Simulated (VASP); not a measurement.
Here is a VASP 6.6.1 calculation.

Contents of INCAR:

```
SYSTEM = Al
  PREC = Accurate
  ENCUT = 450
  EDIFF = 1E-7
  ISMEAR = -1
  SIGMA = 0.05
  LREAL = .False.
  LASPH = .True.
  NELM = 120
  ALGO = Normal
  ISIF = 2
  LWAVE = .False.
  LCHARG = .False.
  IBRION = 2
  NSW = 45
  EDIFFG = -0.08
  GGA_COMPAT = .False.
  NELMIN = 4
  NELMDL = -8
```

File KPOINTS:

```
regular mesh
0
Gamma
  3 3 1
  0 0 0
```

File POSCAR:

```
Al
1.0
    5.7275650000      0.0000000000      0.0000000000
    2.8637820000      4.9602170000      0.0000000000
    0.0000000000      0.0000000000     16.6765370000
Al
12
Selective dynamics
Direct
    0.1666667000      0.1666667000      0.0599645000  F F F
    0.6666667000      0.1666667000      0.0599645000  F F F
    0.1666667000      0.6666667000      0.0599645000  F F F
    0.6666667000      0.6666667000      0.0599645000  F F F
   -0.1666667000      0.3333333000      0.2001776000  T T T
    0.3333333000      0.3333333000      0.2001776000  T T T
   -0.1666667000      0.8333333000      0.2001776000  T T T
    0.3333333000      0.8333333000      0.2001776000  T T T
    0.0000000000      0.0000000000      0.3403906000  T T T
    0.5000000000      0.0000000000      0.3403906000  T T T
    0.0000000000      0.5000000000      0.3403906000  T T T
    0.5000000000      0.5000000000      0.3403906000  T T T
```

Potentials or basis: VASP PAW LDA potentials, release 64 (Al).

Command:

```sh
$ cat potpaw_LDA.64/Al/POTCAR > POTCAR
$ mpirun -np 1 vasp_std > vasp.out
```

Estimate the band gap on the k mesh.

zero (bands 18 and 19 overlap by 0.10 eV).

Final structure:
```
Al
1.0
     5.72757    0.00000    0.00000
     2.86378    4.96022    0.00000
     0.00000    0.00000   16.67654
Al
12
Direct
  0.16667 0.16667 0.05996
  0.66667 0.16667 0.05996
  0.16667 0.66667 0.05996
  0.66667 0.66667 0.05996
  0.83333 0.33333 0.20018
  0.33333 0.33333 0.20018
  0.83333 0.83333 0.20018
  0.33333 0.83333 0.20018
  0.00000 0.00000 0.34039
  0.50000 0.00000 0.34039
  0.00000 0.50000 0.34039
  0.50000 0.50000 0.34039
```

Caveat: the k points lie up to 0.42 Å⁻¹ apart; the relaxation stopped at its first step, so nothing moved; there is no dipole correction, which matters where the two faces differ.

The LDA relaxation behind this (12 atoms in its input) took 64 s on one MPI rank of Intel Xeon 8481C. The host was shared, so the time is rough.
